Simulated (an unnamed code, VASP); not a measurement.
FeO: VASP beside the unnamed code

The input INCAR:

```
SYSTEM = FeO
ALGO = Normal ; EDIFF = 1E-7
EDIFFG = -0.02 ; ENCUT = 600
GGA = RP ; IBRION = 2
ISIF = 3 ; ISMEAR = -1
ISPIN = 2 ; IVDW = 12
LASPH = .TRUE. ; LCHARG = .FALSE.
LMAXMIX = 4 ; LORBIT = 11
LREAL = .FALSE. ; LWAVE = .FALSE.
MAGMOM = 3 0 ; NELM = 150
NSW = 80 ; PREC = Accurate
SIGMA = 0.05
```

File KPOINTS:

```
k-points
0
G
  11 11 11
  0 0 0
```

POSCAR

```
FeO
1.0
    0.0000000000      2.1554000000      2.1554000000
    2.1554000000      0.0000000000      2.1554000000
    2.1554000000      2.1554000000      0.0000000000
Fe O
1 1
Direct
    0.0000000000      0.0000000000      0.0000000000
    0.5000000000      0.5000000000      0.5000000000
```

input.yaml

```yaml
crystal:
  lattice:
    - [0.0, 2.1554, 2.1554]
    - [2.1554, 0.0, 2.1554]
    - [2.1554, 2.1554, 0.0]
  atoms:
    - { symbol: Fe, position: [0.0, 0.0, 0.0], spin: 3.0 }
    - { symbol: O, position: [0.5, 0.5, 0.5] }
kpoints:
  mp_grid: { grid: [11, 11, 11] }
scf:
  occupations: { method: fermi_dirac, width: 0.05 }
hamiltonian:
  xc: rpbe
  dispersion: d3bj
  pseudopotentials: { kind: all_electron, lapw: { basis_error: 0.001 } }
magnetization:
  spin_polarized: true
output:
  forces: true
  stress: true
relax:
  f_tol: 0.02
  max_steps: 60
  cell: {}
```

Alike in both runs: task relaxation of cell and atoms; functional RPBE; dispersion D3(BJ); k mesh 11 × 11 × 11; occupations fermi-dirac, width 0.05 eV; collinear spin.

|  | VASP | unnamed code |
| --- | --- | --- |
| version | VASP 6.6.1 | unnamed code |
| potentials or method | VASP PAW PBE potentials, release 64 (Fe, O), cutoff 600 eV | all-electron LAPW, scalar-relativistic |

The unnamed code gave:

```
net moment per atom (μB)                                        : 2.00
size of the moment on the site where the two differ most (μB)   : 3.60
relaxed volume (Å³/atom)                                        : 9.46
relaxed length of the cell vector where the two differ most (Å) : 2.991
```

Estimate VASP's values.

net moment per atom (μB): 2.00; size of the moment on the site where the two differ most (μB): 3.62; relaxed volume (Å³/atom): 9.46; relaxed length of the cell vector where the two differ most (Å): 2.991.

VASP's potentials were made for PBE, not for RPBE. Site moments also hang on the region over which each program counts them. The unnamed code ran all-electron here, and VASP with PAW potentials.

Run times:

|  | VASP | unnamed code |
| --- | --- | --- |
| wall time | not given | 41 s |
| run on | 1 core | 2 threads |
| processor | Intel Xeon 8259CL | Arm Neoverse V1 |
| launch command | `mpirun -np 1 vasp_std > vasp.out` | `dft run input.yaml --threads 2 --pin off --max-ram 6144MiB --backend cpu --events-out ev --progress --plain --runs-dir out` |

Each time is that of a single run on a host shared with other jobs, which can slow it. The unnamed code's time covers its whole relaxation, of 5 steps. The unnamed code was a development build. These times show the scale of the cost.
